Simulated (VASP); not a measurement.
# Pt (Cmcm) in VASP: a series of runs

The runs below take Pt through single point, with PBEsol.

Program: VASP 6.6.1. These are calculated values, not measurements. Logs are shortened: lines on timing, memory, paths and dates and some standing lists are left out, and cuts for length are marked.

## (1) The cell of the first run

Symmetry: Cmcm, No. 63, orthorhombic system. Conventional cell: a = 2.816 Å, b = 4.686 Å, c = 4.792 Å, α = 90.00°, β = 90.00°, γ = 90.00°. Within 3.6 Å of Pt (site symmetry m2m) lie 12 Pt at 2.73 to 2.89 Å.

## (2) Single point, PBEsol (strain +0.0200 x Voigt [1, -1, 0, 0, 0, 0])

INCAR

```
SYSTEM = Pt
PREC     = Accurate       ! precision mode
ENCUT    = 520            ! plane-wave cutoff, eV
EDIFF    = 1E-6           ! SCF threshold, eV
ISMEAR   = 0              ! smearing method
SIGMA    = 0.15           ! smearing width, eV
LREAL    = .FALSE.        ! projectors in reciprocal space
LASPH    = .TRUE.         ! aspherical terms in the spheres
NELM     = 100            ! most SCF steps
ALGO     = Fast           ! electronic algorithm
ISIF     = 2              ! what is computed and relaxed
LWAVE    = .FALSE.        ! write WAVECAR
LCHARG   = .FALSE.        ! write CHGCAR
GGA      = PS             ! functional
NBANDS   = 17             ! bands
```

KPOINTS

```
regular mesh
0
G
  18 18 10
  0 0 0
```

POSCAR

```
Pt
1.0
    2.8158789281      0.0000000000      0.0000000000
   -1.4079394640      2.3429904235      0.0000000000
    0.0000000000      0.0000000000      4.7921340000
Pt
2
Direct
    0.6666666667      0.3333333333      0.7500000000
    0.3333333333      0.6666666667      0.2500000000
```

Potentials or basis: VASP PAW PBE potentials, release 64 (Pt).

The run is started by

```bash
cat potpaw_PBE.64/Pt/POTCAR > POTCAR
mpirun -np 1 vasp_std > vasp.out
```

OUTCAR:

```text
SYSTEM = Pt
   PREC = Accurate
   ENCUT = 520
   EDIFF = 1E-6
   ISMEAR = 0
   LREAL = .FALSE.
   LASPH = .TRUE.
   NELM = 100
   ISIF = 2
   GGA = PS

 ion  position               nearest neighbor table
   1  0.667  0.333  0.750-   2 2.86   2 2.86   2 2.89   2 2.89   2 2.89   2 2.89
   2  0.333  0.667  0.250-   1 2.86   1 2.86   1 2.89   1 2.89   1 2.89   1 2.89

  Warning from LATTYP: Monoclinic adjustment (A1->A3, A2->A1, A3->A2)!
  LATTYP: Found a base centered orthorhombic cell.
 ALAT       =     2.8158789281
 B/A-ratio  =     1.6641272465
 C/A-ratio  =     1.7018252994

  Lattice vectors:

 A1 = (   1.4079394640,  -2.3429904235,   0.0000000000)
 A2 = (   1.4079394641,   2.3429904235,   0.0000000000)
 A3 = (   0.0000000000,   0.0000000000,   4.7921340000)

Analysis of symmetry for initial positions (statically):
=====================================================================
 Subroutine PRICEL returns:
 Original cell was already a primitive cell.

 Routine SETGRP: Setting up the symmetry group for a
 base centered orthorhombic supercell.

 Subroutine GETGRP returns: Found  8 space group operations
 (whereof  4 operations were pure point group operations)
 out of a pool of  8 trial point group operations.

The static configuration has the point symmetry C_2h.
 The point group associated with its full space group is D_2h.

Analysis of symmetry for dynamics (positions and initial velocities):
=====================================================================
 Subroutine PRICEL returns:
 Original cell was already a primitive cell.

 Routine SETGRP: Setting up the symmetry group for a
 base centered orthorhombic supercell.

 Subroutine GETGRP returns: Found  8 space group operations
 (whereof  4 operations were pure point group operations)
 out of a pool of  8 trial point group operations.

The dynamic configuration has the point symmetry C_2h.
 The point group associated with its full space group is D_2h.

 Subroutine INISYM returns: Found  8 space group operations
 (whereof  4 operations are pure point group operations),
 and found     1 'primitive' translations

----------------------------------------------------------------------------------------

                                     Primitive cell

  volume of cell :      31.6165

  direct lattice vectors                    reciprocal lattice vectors
     2.815878928  0.000000000  0.000000000     0.355128905  0.213402494  0.000000000
    -1.407939464  2.342990423  0.000000000     0.000000000  0.426804988  0.000000000
     0.000000000  0.000000000  4.792134000     0.000000000  0.000000000  0.208675300

  length of vectors
     2.815878928  2.733477210  4.792134000     0.414315295  0.426804988  0.208675300

  position of ions in fractional coordinates (direct lattice)
     0.666666667  0.333333333  0.750000000
     0.333333333  0.666666667  0.250000000

  ion indices of the primitive-cell ions
   primitive index   ion index
                 1           1
                 2           2

----------------------------------------------------------------------------------------

 KPOINTS: regular mesh

Automatic generation of k-mesh.
 Grid dimensions read from file:
 generate k-points for:   18   18   10

 Generating k-lattice:

  Cartesian coordinates                     Fractional coordinates (reciprocal lattice)
     0.019729384  0.011855694  0.000000000     0.055555556  0.000000000  0.000000000
     0.000000000  0.023711388  0.000000000     0.000000000  0.055555556  0.000000000
     0.000000000  0.000000000  0.020867530     0.000000000  0.000000000  0.100000000

  Length of vectors
     0.023017516  0.023711388  0.020867530

  Shift w.r.t. Gamma in fractional coordinates (k-lattice)
     0.000000000  0.000000000  0.000000000

 Subroutine IBZKPT returns following result:
 ===========================================

 Found    546 irreducible k-points:

 Following reciprocal coordinates:
            Coordinates               Weight
  0.000000  0.000000  0.000000      1.000000
  0.055556 -0.000000  0.000000      4.000000
  0.111111 -0.000000  0.000000      4.000000
  0.166667 -0.000000  0.000000      4.000000
  0.222222  0.000000  0.000000      4.000000
  0.277778 -0.000000  0.000000      4.000000
[... 16 lines left out ...]
 -0.333333  0.055556  0.000000      4.000000
 -0.277778  0.055556  0.000000      4.000000
 [... further k-points ...]
   k-points           NKPTS =    546   k-points in BZ     NKDIM =    546   number of bands    NBANDS=     17
   number of dos      NEDOS =    301   number of ions     NIONS =      2
   total plane-waves  NPLWV =  17280
   dimension x,y,z NGX =    24 NGY =   20 NGZ =   36
   dimension x,y,z NGXF=    48 NGYF=   40 NGZF=   72
   ions per type =               2
   NGX,Y,Z   is equivalent  to a cutoff of  14.17, 12.16, 12.49 a.u.
   NGXF,Y,Z  is equivalent  to a cutoff of  28.34, 24.33, 24.98 a.u.
 SYSTEM =  Pt
   PREC   = accura    normal or accurate (medium, high low for compatibility)
   ISTART =      0    job   : 0-new  1-cont  2-samecut
   ICHARG =      2    charge: 1-file 2-atom 10-const
   ISPIN  =      1    spin polarized calculation?
   LNONCOLLINEAR =      F non collinear calculations
   LSORBIT =      F    spin-orbit coupling
   LASPH  =      T    aspherical Exc in radial PAW
   ENCUT  =  520.0 eV  38.22 Ry    6.18 a.u.   5.24  5.08  8.91*2*pi/ulx,y,z
   NELM   =    100;   NELMIN=  2; NELMDL= -5     # of ELM steps
   EDIFF  = 0.1E-05   stopping-criterion for ELM
   LREAL  =      F    real-space projection
   EDIFFG = 0.1E-04   stopping-criterion for IOM
   NSW    =      0    number of steps for IOM
   IBRION =     -1    ionic relax: 0-MD 1-quasi-New 2-CG
   NFREE  =      0    steps in history (QN), initial steepest desc. (CG)
   ISIF   =      2    stress and relaxation
   ISYM   =      2    0-nonsym 1-usesym 2-fastsym
   POTIM  = 0.5000    time-step for ionic-motion
   TEBEG  =    0.0;   TEEND  =   0.0 temperature during run
   PSTRESS=    0.0 pullay stress
   NELECT =      20.0000    total number of electrons
   NUPDOWN=      -1.0000    fix difference up-down
   EMIN   =  10.00;   EMAX   =-10.00  energy-range for DOS
   EFERMI =   0.00;   METHOD = LEGACY
   ISMEAR =     0;   SIGMA  =   0.15  broadening in eV -4-tet -1-fermi 0-gaus
   EFERMI_NEDOS =   21; number of points for ismear=-14 and -15
   IALGO  =     68    algorithm
   IMIX   =      4    mixing-type and parameters
     AMIX     =   0.40;   BMIX     =  1.00
     AMIX_MAG =   1.60;   BMIX_MAG =  1.00
  volume/ion in A,a.u.               =      15.81       106.68
  Fermi-wavevector in a.u.,A,eV,Ry     =   1.405337  2.655701 26.871110  1.974971
  Thomas-Fermi vector in A             =   2.527808
   LORBIT       =      0    0 simple, 1 ext, 2 COOP (PROOUT), +10 PAW based schemes
   GGA     = PS    functional components
   LHFCALC =     F    Hartree Fock is set to
   AEXX    =    0.0000 exact exchange contribution
   IVDW    =     0    specifies the selected vdW correction
   LEPSILON=     F    determine dielectric tensor
   LRPA    =     F    only Hartree local field effects (RPA)
 non-spin polarized calculation
 RMM-DIIS sequential band-by-band and
 Gauss-broadening in eV      SIGMA  =   0.15
  energy-cutoff  :      520.00
  volume of cell :       31.62
 maximum number of plane-waves:       872
 NGX is ok and might be reduce to    24

 number of electron      20.0000002 magnetization

 Free energy of the ion-electron system (eV)
  ---------------------------------------------------
  ext. energy  EPLUGINS =         0.00000000
  ---------------------------------------------------
  free energy    TOTEN  =       -13.75560485 eV

  energy without entropy =      -13.71213667  energy(sigma->0) =      -13.73387076

 E-fermi :  10.1821     XC(G=0): -13.3448

 val. band max:       10.1818927578   @ k =   0.4444   0.2222   0.2000
 cond. band min:      10.1830195127   @ k =   0.5000   0.1667   0.1000
 fundamental gap:      0.0011267548
 Fermi energy:        10.1820753477

 k-point     1 :       0.0000    0.0000    0.0000
  band No.  band energies     occupation
      1       0.4333      2.00000
      2       3.0988      2.00000
      3       6.2349      2.00000
      4       6.4187      2.00000
      5       6.8036      2.00000
      6       7.1236      2.00000
[... 9 lines left out ...]
     16      27.4550      0.00000
     17      30.7580      0.00000

 k-point     2 :       0.0556   -0.0000    0.0000
  band No.  band energies     occupation
      1       0.5430      2.00000
      2       3.1995      2.00000
      3       6.1846      2.00000
      4       6.4896      2.00000
      5       6.7915      2.00000
      6       7.1724      2.00000
[... 9 lines left out ...]
     16      27.5795      0.00000
     17      30.1415      0.00000

 k-point     3 :       0.1111   -0.0000    0.0000
  band No.  band energies     occupation
      1       0.8640      2.00000
      2       3.4828      2.00000
      3       6.0619      2.00000
      4       6.5883      2.00000
      5       6.8047      2.00000
      6       7.3520      2.00000
[... 9 lines left out ...]
     16      27.6670      0.00000
     17      29.2912      0.00000

 k-point     4 :       0.1667   -0.0000    0.0000
  band No.  band energies     occupation
      1       1.3698      2.00000
      2       3.8757      2.00000
      3       5.9244      2.00000
      4       6.4672      2.00000
      5       6.8633      2.00000
      6       7.0828      2.00000
[... 9 lines left out ...]
     16      27.6587      0.00000
     17      28.5151      0.00000
[... 343 lines left out ...]
      1       3.5105      2.00000
      2       4.1271      2.00000
      3       4.9738      2.00000
      4       6.3745      2.00000
      5       6.9649      2.00000
      6       7.0682      2.00000
[... 9 lines left out ...]
     16      24.6188      0.00000
     17      24.6933      0.00000

 k-point    23 :      -0.3333    0.0556    0.0000
  band No.  band energies     occupation
      1       3.0471      2.00000
      2       4.2914      2.00000
      3       5.3669      2.00000
      4       6.1219      2.00000
      5       6.4964      2.00000
      6       7.2458      2.00000
[... 9 lines left out ...]
     16      25.4965      0.00000
     17      26.7009      0.00000

 k-point    24 :      -0.2778    0.0556    0.0000
  band No.  band energies     occupation
      1       2.4044      2.00000
      2       4.3504      2.00000
      3       5.8773      2.00000
      4       5.8907      2.00000
      5       6.2730      2.00000
      6       7.4416      2.00000
[... 9 lines left out ...]
     16      26.3882      0.00000
     17      28.4291      0.00000

 [... further k-points ...]
[... 5 lines left out ...]
  --------------------------------------------------------------------------------------
  -------------------------------------------------------------------------------------
  Total       -2.8006270     -1.3019780     -2.2664713     -0.0000000      0.0000000      0.0000000
  in kB     -141.9228785    -65.9782495   -114.8543268     -0.0000000      0.0000000      0.0000000
  external PRESSURE =    -107.5851516 kB  Pullay stress =       0.0000000 kB

 VOLUME and BASIS-vectors are now :
 -----------------------------------------------------------------------------
  energy-cutoff  :      520.00
  volume of cell :       31.62
      direct lattice vectors                 reciprocal lattice vectors
     2.815878928  0.000000000  0.000000000     0.355128905  0.213402494  0.000000000
    -1.407939464  2.342990423  0.000000000     0.000000000  0.426804988  0.000000000
     0.000000000  0.000000000  4.792134000     0.000000000  0.000000000  0.208675300

 POSITION                                       TOTAL-FORCE (eV/Angst)
 -----------------------------------------------------------------------------------
      1.40794      0.78100      3.59410         0.000000      0.013529     -0.000000
     -0.00000      1.56199      1.19803        -0.000000     -0.013529      0.000000
 -----------------------------------------------------------------------------------
    total drift:                               -0.000000      0.000000     -0.000000

  FREE ENERGIE OF THE ION-ELECTRON SYSTEM (eV)
  ---------------------------------------------------
  free  energy   TOTEN  =       -13.7556048495 eV

  energy  without entropy=      -13.7121366749  energy(sigma->0) =      -13.73387076
```

Wall time 70 s (1 thread of Intel Xeon 6975P-C (Granite Rapids), shared host); peak memory 0.35 GiB.

What came out:

| Item | Value |
| --- | --- |
| Free energy | -13.7556 eV |
| Pressure | -10.8 GPa |
| Largest force | 0.014 eV/Å |
| Band gap on the k mesh | zero (bands 10 and 11 overlap by 1.33 eV) |

Forces on the atoms (eV/Å):
```
Pt   0.000  0.014  0.000
Pt   0.000 -0.014  0.000
```

Stress tensor (GPa, compression positive):
```
-14.19   0.00   0.00
  0.00  -6.60   0.00
  0.00   0.00 -11.49
```

Levels at points of the mesh, in eV from the Fermi level:
| k point | band 8 | band 9 | band 10 | band 11 | band 12 | band 13 |
| --- | --- | --- | --- | --- | --- | --- |
| (0.00, 0.00, 0.00) | -1.85 | -1.72 | -0.78 | -0.27 | -0.15 | 4.64 |
| (0.50, 0.00, 0.00) | 0.06 | 0.23 | 0.43 | 2.19 | 3.61 | 7.06 |
| (0.00, 0.50, 0.00) | -0.07 | 0.40 | 0.59 | 2.40 | 3.97 | 7.56 |
| (0.00, 0.00, 0.50) | -3.08 | -0.85 | -0.85 | -0.70 | -0.70 | 11.86 |
| (0.50, 0.00, 0.50) | -0.90 | 0.35 | 0.35 | 1.59 | 1.59 | 6.25 |
| (0.00, 0.50, 0.50) | -0.79 | 0.51 | 0.51 | 1.86 | 1.86 | 6.81 |

Caveat: the cell differs from its parent crystal (strain +0.0200 x Voigt [1, -1, 0, 0, 0, 0]); the stress differs along the axes, from -14 to -7 GPa; the PAW data sets were made with another functional, which shifts forces and pressure a little; spin-orbit coupling is left out, which moves the levels of the heavy elements.

[end of part 1 of 2]
